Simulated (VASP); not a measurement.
# AlGaN2 (Cm) in VASP: further runs, part 2 of 2

VASP 6.6.1. The steps go on from the part before.

## (3) Single point, LDA

INCAR reads:

```
PREC = Accurate
ENCUT = 600
EDIFF = 1E-6
ISMEAR = 0
SIGMA = 0.02
LREAL = False
LASPH = True
NELM = 120
ALGO = Normal
ISIF = 2
LWAVE = False
LCHARG = False
GGA = CA
NBANDS = 36
GGA_COMPAT = False
```

KPOINTS reads:

```
Automatic mesh
0
Gamma
  8 6 8
```

POSCAR reads:

```
AlGaN2
1.0
   -3.1587616123      0.0000000000      0.0000000000
    0.0000000000      5.4617903158      0.0015714897
    1.5793808062     -2.7323772843     -5.0205757203
Al Ga N
2 2 4
Direct
    0.0025108954      0.3348350113      0.0050217908
    0.7504237146      0.4164058708      0.5008474291
    0.4997506220      0.8333063717     -0.0004987560
    0.2518233753      0.9198151278      0.5036467506
    0.8139966871      0.1536150242      0.6279933742
    0.3066680572      0.6337296846      0.6133361144
    0.5614027621      0.2332311551      0.1228055243
    0.0594238862      0.7210617544      0.1188477724
```

Potentials or basis: VASP PAW LDA potentials, release 64 (Al, Ga_d, N).

Run with:

```bash
> cat potpaw_LDA.64/Al/POTCAR potpaw_LDA.64/Ga_d/POTCAR potpaw_LDA.64/N/POTCAR > POTCAR
> mpirun -np 1 vasp_std > vasp.out
```

OUTCAR:

```text
PREC = Accurate
   ENCUT = 600
   EDIFF = 1E-6
   ISMEAR = 0
   LREAL = False
   LASPH = True
   NELM = 120
   ISIF = 2
   GGA = CA

 ion  position               nearest neighbor table
   1  0.003  0.335  0.005-   8 1.89   5 1.89   7 1.90   7 1.90   2 3.09   2 3.09   4 3.10   4 3.10
                             4 3.10   2 3.12
   2  0.750  0.416  0.501-   5 1.89   6 1.89   6 1.89   7 1.90   1 3.09   1 3.09   3 3.10   3 3.10
                             3 3.10   1 3.12
   3  0.500  0.833  1.000-   8 1.93   8 1.93   6 1.94   7 1.95   2 3.10   2 3.10   2 3.10
   4  0.252  0.920  0.504-   8 1.93   5 1.94   5 1.94   6 1.94   1 3.10   1 3.10   1 3.10
   5  0.814  0.154  0.628-   1 1.89   2 1.89   4 1.94   4 1.94
   6  0.307  0.634  0.613-   2 1.89   2 1.89   3 1.94   4 1.94
   7  0.561  0.233  0.123-   2 1.90   1 1.90   1 1.90   3 1.95
   8  0.059  0.721  0.119-   1 1.89   4 1.93   3 1.93   3 1.93

  LATTYP: Found a base centered monoclinic cell.
 ALAT       =    11.4263028077
 B/A-ratio  =     0.2764465169
 C/A-ratio  =     0.4780015578
 COS(beta)  =    -0.4774893288

  Lattice vectors:

 A1 = (  -1.5793808062,  -2.7294130315,   5.0190042306)
 A2 = (   1.5793808061,  -2.7294130315,   5.0190042306)
 A3 = (   0.0000000000,   5.4617903158,   0.0015714897)

Analysis of symmetry for initial positions (statically):
=====================================================================
 Subroutine PRICEL returns:
 Original cell was already a primitive cell.

 Routine SETGRP: Setting up the symmetry group for a
 base centered monoclinic supercell.

 Subroutine GETGRP returns: Found  2 space group operations
 (whereof  2 operations were pure point group operations)
 out of a pool of  4 trial point group operations.

The static configuration has the point symmetry C_1h.

Analysis of symmetry for dynamics (positions and initial velocities):
=====================================================================
 Subroutine PRICEL returns:
 Original cell was already a primitive cell.

[... 141 lines left out ...]
  Fermi-wavevector in a.u.,A,eV,Ry     =   1.381116  2.609931 25.952859  1.907481
  Thomas-Fermi vector in A             =   2.505930
   LORBIT       =      0    0 simple, 1 ext, 2 COOP (PROOUT), +10 PAW based schemes
   GGA     = CA    functional components
   LHFCALC =     F    Hartree Fock is set to
   AEXX    =    0.0000 exact exchange contribution
   IVDW    =     0    specifies the selected vdW correction
   LEPSILON=     F    determine dielectric tensor
   LRPA    =     F    only Hartree local field effects (RPA)
 non-spin polarized calculation
 Gauss-broadening in eV      SIGMA  =   0.02
  energy-cutoff  :      600.00
  volume of cell :       86.60
 maximum number of plane-waves:      2917
 NGX is ok and might be reduce to    28
   NGX = 13   NGY = 21   NGZ = 23

 number of electron      52.0000002 magnetization

 Free energy of the ion-electron system (eV)
  ---------------------------------------------------
  ext. energy  EPLUGINS =         0.00000000
  ---------------------------------------------------
  free energy    TOTEN  =       -60.68456829 eV

  energy without entropy =      -60.68456829  energy(sigma->0) =      -60.68456829

 E-fermi :   5.7642     XC(G=0): -11.7508

 val. band max:        5.6507344975   @ k =   0.0000   0.0000   0.0000
 cond. band min:       8.6281102926   @ k =   0.0000   0.0000   0.0000
 fundamental gap:      2.9773757950
 Fermi energy:         5.7642037630

 k-point     1 :       0.0000    0.0000    0.0000
  band No.  band energies     occupation
      1      -9.9696      2.00000
      2      -8.9190      2.00000
      3      -8.6216      2.00000
      4      -8.3616      2.00000
      5      -7.6513      2.00000
      6      -7.6122      2.00000
[... 925 lines left out ...]
     35      15.3577      0.00000
     36      15.9223      0.00000

 [... further k-points ...]
[... 5 lines left out ...]
  --------------------------------------------------------------------------------------
  -------------------------------------------------------------------------------------
  Total       -2.5635706     -2.5232022      0.3990794      0.0000000     -0.0047458     -0.0000000
  in kB      -47.4262169    -46.6793980      7.3829944      0.0000000     -0.0877985     -0.0000000
  external PRESSURE =     -28.9075401 kB  Pullay stress =       0.0000000 kB

 VOLUME and BASIS-vectors are now :
 -----------------------------------------------------------------------------
  energy-cutoff  :      600.00
  volume of cell :       86.60
      direct lattice vectors                 reciprocal lattice vectors
    -3.158761612  0.000000000  0.000000000    -0.316579762  0.000028659 -0.099605769
     0.000000000  5.461790316  0.001571490     0.000000000  0.183118823 -0.099659828
     1.579380806 -2.732377284 -5.020575720     0.000000000  0.000057318 -0.199211539

 POSITION                                       TOTAL-FORCE (eV/Angst)
 -----------------------------------------------------------------------------------
      0.00000      1.81508     -0.02469         0.000000      0.000610     -0.004436
     -1.57938      0.90582     -2.51389         0.000000      0.000428     -0.003373
      0.00000      1.82033     -5.01676         0.000000      0.000853     -0.003027
      0.00000      3.64768     -2.52715         0.000000     -0.000546     -0.004922
     -1.57938     -0.87690     -3.15265         0.000000      0.027697     -0.015679
      0.00000      1.78543     -3.07830        -0.000000     -0.027289      0.023936
     -1.57938      0.93831     -0.61619         0.000000      0.024441     -0.004654
      0.00000      3.61355     -0.59555        -0.000000     -0.026194      0.012155
 -----------------------------------------------------------------------------------
    total drift:                                0.000011     -0.000352     -0.000715

  FREE ENERGIE OF THE ION-ELECTRON SYSTEM (eV)
  ---------------------------------------------------
  free  energy   TOTEN  =       -60.6845682907 eV

  energy  without entropy=      -60.6845682907  energy(sigma->0) =      -60.68456829
```

stdout:

```text
POSCAR found type information on POSCAR AlGaN
 POSCAR found :  3 types and       8 ions
 scaLAPACK will be used
 LDA part: xc-table for (Slater(with rela. corr.)+CA(PZ))
 , standard interpolation
 POSCAR, INCAR and KPOINTS ok, starting setup
 FFT: planning ... GRIDC
 FFT: planning ... GRID_SOFT
 FFT: planning ... GRID
 WAVECAR not read
 entering main loop
```

It took 11 min on 1 thread of Oxide Virtual Turin-like, shared host; peak memory 0.43 GiB.

Results:

| Item | Value |
| --- | --- |
| Free energy | -60.6846 eV |
| Pressure | -2.9 GPa |
| Largest force | 0.036 eV/Å |
| Band gap on the k mesh | 2.98 eV |

Forces on the atoms (eV/Å):
```
Al   0.000  0.001 -0.004
Al   0.000  0.000 -0.003
Ga   0.000  0.001 -0.003
Ga   0.000 -0.001 -0.005
N    0.000  0.028 -0.016
N    0.000 -0.027  0.024
N    0.000  0.024 -0.005
N    0.000 -0.026  0.012
```

Stress tensor (GPa, compression positive):
```
-4.74  0.00  0.00
 0.00 -4.67 -0.01
 0.00 -0.01  0.74
```

Levels at points of the mesh, in eV from the valence-band top:
```
           k point  band 24  band 25  band 26  band 27  band 28  band 29
(0.00, 0.00, 0.00)    -0.25    -0.19     0.00     2.98     4.51     4.87
(0.50, 0.00, 0.00)    -2.39    -1.32    -1.12     5.91     6.00     6.55
(0.00, 0.50, 0.00)    -1.05    -0.55    -0.52     4.99     5.24     6.51
(0.50, 0.50, 0.00)    -1.65    -1.63    -0.94     4.60     4.68     5.13
(0.00, 0.00, 0.50)    -0.68    -0.67    -0.52     4.77     4.99     5.52
(0.00, 0.50, 0.50)    -0.86    -0.68    -0.67     4.91     5.28     6.33
```

Caveat: the stress differs along the axes, from -5 to 1 GPa.
